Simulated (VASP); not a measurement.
# Sb (I4/mmm) in VASP: notebook

Runs on Sb. Level: PBEsol. Tasks: density of states, elastic constants.

All numbers are computed with VASP 6.6.1; they aren't measurements. Logs are shortened: lines on timing, memory, paths and dates and some standing lists are left out, and cuts for length are marked.

### 1 The cell of the first run

The structure is tetragonal, space group I4/mmm (No. 139). Conventional cell: a = 3.153 Å, b = 3.153 Å, c = 5.424 Å, α = 90.00°, β = 90.00°, γ = 90.00°. Within 4.1 Å of Sb (site symmetry 4/mmm) lie 12 Sb at 3.15 to 3.51 Å.

### 2 Density of states, PBEsol

POSCAR reads:

```
Sb
1.0
   -1.5765401831      1.5765401831      2.7119384313
    1.5765401831     -1.5765401831      2.7119384313
    1.5765401831      1.5765401831     -2.7119384313
Sb
1
Direct
    0.0000000000      0.0000000000      0.0000000000
```

INCAR.step1 reads:

```
SYSTEM = Sb
PREC = Accurate
ENCUT = 520
EDIFF = 1E-7
ISMEAR = -1
SIGMA = 0.05
LREAL = .False.
LASPH = .True.
NELM = 60
ALGO = Normal
ISIF = 2
LWAVE = .False.
LCHARG = .True.
GGA = PS
NBANDS = 8
```

KPOINTS.step1 reads:

```
regular mesh
0
Gamma
  12 12 12
  0 0 0
```

INCAR.step2 reads:

```
SYSTEM = Sb
PREC = Accurate
ENCUT = 520
EDIFF = 1E-7
ISMEAR = -5
SIGMA = 0.05
LREAL = .False.
LASPH = .True.
NELM = 60
ALGO = Normal
ISIF = 2
LWAVE = .False.
LCHARG = .False.
GGA = PS
LORBIT = 11
NEDOS = 2001
ICHARG = 11
```

KPOINTS.step2 reads:

```
regular mesh
0
Gamma
  18 18 18
  0 0 0
```

Potentials or basis: VASP PAW PBE potentials, release 64 (Sb).

Launch:

```bash
> cat potpaw_PBE.64/Sb/POTCAR > POTCAR
> cp INCAR.step1 INCAR
> cp KPOINTS.step1 KPOINTS
> mpirun -np 1 vasp_std > vasp.out
> cp INCAR.step2 INCAR
> cp KPOINTS.step2 KPOINTS
> mpirun -np 1 vasp_std > vasp.out
```

OUTCAR:

```text
SYSTEM = Sb
   PREC = Accurate
   ENCUT = 520
   EDIFF = 1E-7
   ISMEAR = -5
   LREAL = .False.
   LASPH = .True.
   NELM = 60
   ISIF = 2
   GGA = PS
   LORBIT = 11
   ICHARG = 11

 ion  position               nearest neighbor table
   1  0.000  0.000  0.000-

  LATTYP: Found a body centered tetragonal cell.
 ALAT       =     3.1530803662
 C/A-ratio  =     1.7201835135

  Lattice vectors:

 A1 = (  -1.5765401831,   1.5765401831,   2.7119384313)
 A2 = (   1.5765401831,  -1.5765401831,   2.7119384313)
 A3 = (   1.5765401831,   1.5765401831,  -2.7119384313)

Analysis of symmetry for initial positions (statically):
=====================================================================
 Subroutine PRICEL returns:
 Original cell was already a primitive cell.

 Routine SETGRP: Setting up the symmetry group for a
 body centered tetragonal supercell.

 Subroutine GETGRP returns: Found 16 space group operations
 (whereof 16 operations were pure point group operations)
 out of a pool of 16 trial point group operations.

The static configuration has the point symmetry D_4h.

Analysis of symmetry for dynamics (positions and initial velocities):
=====================================================================
 Subroutine PRICEL returns:
 Original cell was already a primitive cell.

 Routine SETGRP: Setting up the symmetry group for a
 body centered tetragonal supercell.

 Subroutine GETGRP returns: Found 16 space group operations
 (whereof 16 operations were pure point group operations)
 out of a pool of 16 trial point group operations.

The dynamic configuration has the point symmetry D_4h.

 Subroutine INISYM returns: Found 16 space group operations
 (whereof 16 operations are pure point group operations),
 and found     1 'primitive' translations

----------------------------------------------------------------------------------------

                                     Primitive cell

  volume of cell :      26.9619

  direct lattice vectors                    reciprocal lattice vectors
    -1.576540183  1.576540183  2.711938431     0.000000000  0.317150178  0.184369967
     1.576540183 -1.576540183  2.711938431     0.317150178  0.000000000  0.184369967
     1.576540183  1.576540183 -2.711938431     0.317150178  0.317150178  0.000000000

  length of vectors
     3.510778824  3.510778824  3.510778824     0.366846726  0.366846726  0.448518083

  position of ions in fractional coordinates (direct lattice)
     0.000000000  0.000000000  0.000000000

  ion indices of the primitive-cell ions
   primitive index   ion index
                 1           1

----------------------------------------------------------------------------------------

 KPOINTS: regular mesh

Automatic generation of k-mesh.
 Grid dimensions read from file:
 generate k-points for:   18   18   18

 Generating k-lattice:

  Cartesian coordinates                     Fractional coordinates (reciprocal lattice)
     0.000000000  0.017619454  0.010242776     0.055555556  0.000000000  0.000000000
     0.017619454  0.000000000  0.010242776     0.000000000  0.055555556  0.000000000
     0.017619454  0.017619454  0.000000000     0.000000000  0.000000000  0.055555556

  Length of vectors
     0.020380374  0.020380374  0.024917671

  Shift w.r.t. Gamma in fractional coordinates (k-lattice)
     0.000000000  0.000000000  0.000000000

 TETIRR: Found   7414 inequivalent tetrahedra from    34992

 Subroutine IBZKPT returns following result:
 ===========================================

 Found    480 irreducible k-points:

 Following reciprocal coordinates:
            Coordinates               Weight
  0.000000  0.000000  0.000000      1.000000
  0.055556  0.000000 -0.000000      8.000000
  0.111111  0.000000 -0.000000      8.000000
  0.166667 -0.000000  0.000000      8.000000
  0.222222  0.000000  0.000000      8.000000
  0.277778  0.000000  0.000000      8.000000
[... 16 lines left out ...]
 -0.277778  0.055556  0.000000     16.000000
 -0.222222  0.055556 -0.000000     16.000000
 [... further k-points ...]
   k-points           NKPTS =    480   k-points in BZ     NKDIM =    480   number of bands    NBANDS=      6
   number of dos      NEDOS =   2001   number of ions     NIONS =      1
   total plane-waves  NPLWV =  21952
   dimension x,y,z NGX =    28 NGY =   28 NGZ =   28
   dimension x,y,z NGXF=    56 NGYF=   56 NGZF=   56
   ions per type =               1
   NGX,Y,Z   is equivalent  to a cutoff of  13.26, 13.26, 13.26 a.u.
   NGXF,Y,Z  is equivalent  to a cutoff of  26.52, 26.52, 26.52 a.u.
 SYSTEM =  Sb
   PREC   = accura    normal or accurate (medium, high low for compatibility)
   ISTART =      0    job   : 0-new  1-cont  2-samecut
   ICHARG =     11    charge: 1-file 2-atom 10-const
   ISPIN  =      1    spin polarized calculation?
   LNONCOLLINEAR =      F non collinear calculations
   LSORBIT =      F    spin-orbit coupling
   LASPH  =      T    aspherical Exc in radial PAW
   ENCUT  =  520.0 eV  38.22 Ry    6.18 a.u.   6.53  6.53  6.53*2*pi/ulx,y,z
   NELM   =     60;   NELMIN=  2; NELMDL=  0     # of ELM steps
   EDIFF  = 0.1E-06   stopping-criterion for ELM
   LREAL  =      F    real-space projection
   EDIFFG = 0.1E-05   stopping-criterion for IOM
   NSW    =      0    number of steps for IOM
   IBRION =     -1    ionic relax: 0-MD 1-quasi-New 2-CG
   NFREE  =      0    steps in history (QN), initial steepest desc. (CG)
   ISIF   =      2    stress and relaxation
   ISYM   =      2    0-nonsym 1-usesym 2-fastsym
   POTIM  = 0.5000    time-step for ionic-motion
   TEBEG  =    0.0;   TEEND  =   0.0 temperature during run
   PSTRESS=    0.0 pullay stress
   NELECT =       5.0000    total number of electrons
   NUPDOWN=      -1.0000    fix difference up-down
   EMIN   =  10.00;   EMAX   =-10.00  energy-range for DOS
   EFERMI =   0.00;   METHOD = LEGACY
   ISMEAR =    -5;   SIGMA  =   0.05  broadening in eV -4-tet -1-fermi 0-gaus
   EFERMI_NEDOS =   21; number of points for ismear=-14 and -15
   IALGO  =     38    algorithm
   IMIX   =      4    mixing-type and parameters
     AMIX     =   0.40;   BMIX     =  1.00
     AMIX_MAG =   1.60;   BMIX_MAG =  1.00
  volume/ion in A,a.u.               =      26.96       181.95
  Fermi-wavevector in a.u.,A,eV,Ry     =   0.933573  1.764197 11.858269  0.871558
  Thomas-Fermi vector in A             =   2.060288
   LORBIT       =     11    0 simple, 1 ext, 2 COOP (PROOUT), +10 PAW based schemes
   GGA     = PS    functional components
   LHFCALC =     F    Hartree Fock is set to
   AEXX    =    0.0000 exact exchange contribution
   IVDW    =     0    specifies the selected vdW correction
   LEPSILON=     F    determine dielectric tensor
   LRPA    =     F    only Hartree local field effects (RPA)
 non-spin polarized calculation
 Fermi weights with tetrahedron method with Bloechl corrections
  energy-cutoff  :      520.00
  volume of cell :       26.96
 maximum number of plane-waves:       748
 NGX is ok and might be reduce to    28

 number of electron       5.0000000 magnetization

 Free energy of the ion-electron system (eV)
  ---------------------------------------------------
  ext. energy  EPLUGINS =         0.00000000
  ---------------------------------------------------
  free energy    TOTEN  =        -4.30933944 eV

  energy without entropy =       -4.30933944  energy(sigma->0) =       -4.30933944

 E-fermi :   8.3786     XC(G=0): -10.3173

 val. band max:        8.5885231907   @ k =  -0.3333   0.2222   0.0556
 cond. band min:       8.2775585418   @ k =  -0.3333  -0.3889   0.1111
 fundamental gap:     -0.3109646489
 Fermi energy:         8.3785683027

 k-point     1 :       0.0000    0.0000    0.0000
  band No.  band energies     occupation
      1      -4.5946      2.00000
      2      13.0062      0.00000
      3      13.7967      0.00000
      4      13.7967      0.00000
      5      17.7776      0.00000
      6      19.0305      0.00000

 k-point     2 :       0.0556    0.0000   -0.0000
  band No.  band energies     occupation
      1      -4.5326      2.00000
      2      12.7508      0.00000
      3      13.2983      0.00000
      4      13.7824      0.00000
      5      17.8285      0.00000
      6      18.1822      0.00000

 k-point     3 :       0.1111    0.0000   -0.0000
  band No.  band energies     occupation
      1      -4.3471      2.00000
      2      11.6419      0.00000
      3      12.6541      0.00000
      4      13.7466      0.00000
      5      17.1140      0.00000
      6      18.0622      0.00000

 k-point     4 :       0.1667   -0.0000    0.0000
  band No.  band energies     occupation
      1      -4.0392      2.00000
      2      10.0599     -0.02055
      3      12.1129      0.00000
      4      13.7052      0.00000
      5      16.3942      0.00000
      6      17.9014      0.00000

 k-point     5 :       0.2222    0.0000    0.0000
  band No.  band energies     occupation
      1      -3.6121      2.00000
      2       8.4141      0.93099
      3      11.5795      0.00000
      4      13.6745      0.00000
      5      15.7974      0.00000
      6      17.7856      0.00000
[... 136 lines left out ...]
 k-point    21 :      -0.3889    0.0556   -0.0000
  band No.  band energies     occupation
      1      -1.8528      2.00000
      2       4.3696      2.00000
      3      10.3414      0.00000
      4      13.3469      0.00000
      5      14.9122      0.00000
      6      17.9725      0.00000

 k-point    22 :      -0.3333    0.0556    0.0000
  band No.  band energies     occupation
      1      -2.5421      2.00000
      2       5.7299      2.00000
      3      10.6739      0.00000
      4      13.3788      0.00000
      5      15.1812      0.00000
      6      18.2135      0.00000

 k-point    23 :      -0.2778    0.0556    0.0000
  band No.  band energies     occupation
      1      -3.1577      2.00000
      2       7.2414      2.09208
      3      11.1011      0.00000
      4      13.4092      0.00000
      5      15.5429      0.00000
      6      18.3153      0.00000

 k-point    24 :      -0.2222    0.0556   -0.0000
  band No.  band energies     occupation
      1      -3.6705      2.00000
      2       8.8483      0.25884
      3      11.5964      0.00000
      4      13.4408      0.00000
      5      15.9894      0.00000
      6      18.2951      0.00000

 [... further k-points ...]
[... 5 lines left out ...]
  --------------------------------------------------------------------------------------
  -------------------------------------------------------------------------------------
  Total       -0.1440190     -0.1440190     -0.1908629      0.0000000      0.0000000      0.0000000
  in kB       -8.5581634     -8.5581634    -11.3418030      0.0000000      0.0000000      0.0000000
  external PRESSURE =      -9.4860432 kB  Pullay stress =       0.0000000 kB

 VOLUME and BASIS-vectors are now :
 -----------------------------------------------------------------------------
  energy-cutoff  :      520.00
  volume of cell :       26.96
      direct lattice vectors                 reciprocal lattice vectors
    -1.576540183  1.576540183  2.711938431     0.000000000  0.317150178  0.184369967
     1.576540183 -1.576540183  2.711938431     0.317150178  0.000000000  0.184369967
     1.576540183  1.576540183 -2.711938431     0.317150178  0.317150178  0.000000000

 POSITION                                       TOTAL-FORCE (eV/Angst)
 -----------------------------------------------------------------------------------
      0.00000      0.00000      0.00000        -0.000000      0.000000      0.000000
 -----------------------------------------------------------------------------------
    total drift:                               -0.000000      0.000000      0.000000

  FREE ENERGIE OF THE ION-ELECTRON SYSTEM (eV)
  ---------------------------------------------------
  free  energy   TOTEN  =        -4.3093394373 eV

  energy  without entropy=       -4.3093394373  energy(sigma->0) =       -4.30933944

 total charge

# of ion       s       p       d       tot
------------------------------------------
    1        1.252   1.048   0.040   2.340
```

It took 54 s on 1 thread of Intel Xeon 6975P-C (Granite Rapids), shared host; peak memory 0.21 GiB.

Results:

* Valence electrons inside the program's atomic spheres: Sb 2.34

Caveat: the PAW data sets were made with another functional, which shifts forces and pressure a little; spin-orbit coupling is left out, which moves the levels of the heavy elements; tetrahedron occupations give inexact forces and stress in metals.

### 3 Elastic constants, PBEsol

INCAR reads:

```
SYSTEM = Sb
PREC = Accurate
ENCUT = 600
EDIFF = 1E-8
ISMEAR = -1
SIGMA = 0.05
LREAL = .False.
LASPH = .True.
NELM = 60
ALGO = Normal
ISIF = 3
LWAVE = .False.
LCHARG = .False.
GGA = PS
NBANDS = 8
IBRION = 6
NFREE = 2
POTIM = 0.015
NSW = 1
```

KPOINTS reads:

```
regular mesh
0
Gamma
  9 9 9
  0 0 0
```

POSCAR is that of step 2.

Potentials or basis: VASP PAW PBE potentials, release 64 (Sb).

Launch:

```bash
> cat potpaw_PBE.64/Sb/POTCAR > POTCAR
> mpirun -np 1 vasp_std > vasp.out
```

OUTCAR:

```text
SYSTEM = Sb
   PREC = Accurate
   ENCUT = 600
   EDIFF = 1E-8
   ISMEAR = -1
   LREAL = .False.
   LASPH = .True.
   NELM = 60
   ISIF = 3
   GGA = PS
   IBRION = 6
   NFREE = 2
   POTIM = 0.015
   NSW = 1

 ion  position               nearest neighbor table
   1  0.000  0.000  0.000-

  LATTYP: Found a body centered tetragonal cell.
 ALAT       =     3.1530803662
 C/A-ratio  =     1.7201835135

  Lattice vectors:

 A1 = (  -1.5765401831,   1.5765401831,   2.7119384313)
 A2 = (   1.5765401831,  -1.5765401831,   2.7119384313)
 A3 = (   1.5765401831,   1.5765401831,  -2.7119384313)

Analysis of symmetry for initial positions (statically):
=====================================================================
[... 669 lines left out ...]
  z     0.00000    -0.00000     0.00000     0.00000    -0.00000     0.00000

 INTERNAL STRAIN TENSORS FROM DISPLACED ATOMS
 ============================================

 INTERNAL STRAIN TENSOR FOR ION    1 for displacements in x,y,z  (eV/Angst):
          X           Y           Z          XY          YZ          ZX
  --------------------------------------------------------------------------------
  x     0.00000     0.00000     0.00000     0.00000     0.00000     0.00000
  y     0.00000     0.00000     0.00000     0.00000     0.00000     0.00000
  z     0.00000     0.00000     0.00000     0.00000     0.00000     0.00000

 Eigenvectors and eigenvalues of the dynamical matrix
 ----------------------------------------------------

   1 f/i=    0.000000 THz     0.000000 2PiTHz    0.000000 cm-1     0.000000 meV
             X         Y         Z           dx          dy          dz
      0.000000  0.000000  0.000000     0.707107   -0.707107    0.000000

   2 f/i=    0.000000 THz     0.000000 2PiTHz    0.000000 cm-1     0.000000 meV
             X         Y         Z           dx          dy          dz
      0.000000  0.000000  0.000000     0.707107    0.707107    0.000000

   3 f/i=    0.000000 THz     0.000000 2PiTHz    0.000000 cm-1     0.000000 meV
             X         Y         Z           dx          dy          dz
      0.000000  0.000000  0.000000     0.000000    0.000000    1.000000

--------------------------------------------------------------------------------------------------------

 ELASTIC MODULI CONTR FROM IONIC RELAXATION (kBar)
 Direction    XX          YY          ZZ          XY          YZ          ZX
 --------------------------------------------------------------------------------
 XX           0.0000      0.0000      0.0000      0.0000      0.0000      0.0000
 YY           0.0000      0.0000      0.0000      0.0000      0.0000      0.0000
 ZZ           0.0000      0.0000      0.0000      0.0000      0.0000      0.0000
 XY           0.0000      0.0000      0.0000      0.0000      0.0000      0.0000
 YZ           0.0000      0.0000      0.0000      0.0000      0.0000      0.0000
 ZX           0.0000      0.0000      0.0000      0.0000      0.0000      0.0000
 --------------------------------------------------------------------------------

 TOTAL ELASTIC MODULI (kBar)
 Direction    XX          YY          ZZ          XY          YZ          ZX
 --------------------------------------------------------------------------------
 XX        1481.2535    116.0582    493.4307      0.0000     -0.0000     -0.0000
 YY         116.0582   1481.2535    493.4307      0.0000      0.0000     -0.0000
 ZZ         493.4307    493.4307    611.8548      0.0000      0.0000     -0.0000
 XY           0.0000      0.0000      0.0000   -139.7974      0.0000      0.0000
 YZ          -0.0000      0.0000      0.0000      0.0000    -70.3624      0.0000
 ZX          -0.0000     -0.0000     -0.0000      0.0000      0.0000    -70.3624
 --------------------------------------------------------------------------------
```

OSZICAR:

```text
N       E                     dE             d eps       ncg     rms          rms(c)
DAV:   1     0.537153707194E+01    0.53715E+01   -0.18084E+03  1200   0.468E+02
DAV:   2    -0.422363894938E+01   -0.95952E+01   -0.92701E+01  1728   0.550E+01
DAV:   3    -0.433420460637E+01   -0.11057E+00   -0.10975E+00  1496   0.660E+00
[... 163 lines left out ...]
DAV:   1    -0.432644541573E+01    0.33921E-03   -0.23301E-01  1232   0.251E+00    0.287E-02
DAV:   2    -0.432678372671E+01   -0.33831E-03   -0.33591E-03  1640   0.469E-01    0.165E-02
DAV:   3    -0.432678469648E+01   -0.96978E-06   -0.67918E-06  1648   0.210E-02    0.471E-03
DAV:   4    -0.432678461713E+01    0.79356E-07   -0.56562E-07  1592   0.475E-03    0.500E-04
DAV:   5    -0.432678461649E+01    0.64230E-09   -0.63820E-08  1584   0.126E-03
  17 F= -.43267846E+01 E0= -.43234925E+01  d E =-.658425E-02
```

Wall time 4 min (1 thread of Intel Xeon 6975P-C (Granite Rapids), shared host); peak memory 0.27 GiB.

Results:

| Quantity | Value |
| --- | --- |
| Voigt bulk modulus | 63 GPa |

Elastic tensor in Voigt notation (GPa, in the Cartesian axes of the cell as first typed):
```
147  10  48   0   0   0
 10 147  48   0   0   0
 48  48  61   0   0   0
  0   0   0  -7   0   0
  0   0   0   0  -7   0
  0   0   0   0   0 -14
```

Clamped-ion elastic tensor (GPa):
```
147  10  48   0   0   0
 10 147  48   0   0   0
 48  48  61   0   0   0
  0   0   0  -7   0   0
  0   0   0   0  -7   0
  0   0   0   0   0 -14
```

On the elastic constants: the pressures along x, y and z are −1.4, −1.4 and −0.61 GPa, from the first "in kB" line of OUTCAR. That line isn't among those quoted here. By the convention of its IBRION = 6 tables, VASP leaves the pressure out of the nine constants of the upper-left block (C11, C12, …, C33). The slopes of stress against strain, which give the moduli and decide stability, include it. So each of those nine had the mean of the pressures along its two axes added, and the others, such as C44, are unchanged. For a stress that isn't hydrostatic this is approximate, and the constants may still be off by about 0.82 GPa. That makes C11 147 GPa in place of 148, and the Voigt bulk modulus 63 GPa in place of 64. The table in the OUTCAR excerpt is as VASP printed it.

Caveat: the cell is under stress, which shifts elastic constants; the elastic tensor has a negative eigenvalue, so either the cell is unstable as it stands or the mesh is too thin; the PAW data sets were made with another functional, which shifts forces and pressure a little; spin-orbit coupling is left out, which moves the levels of the heavy elements.
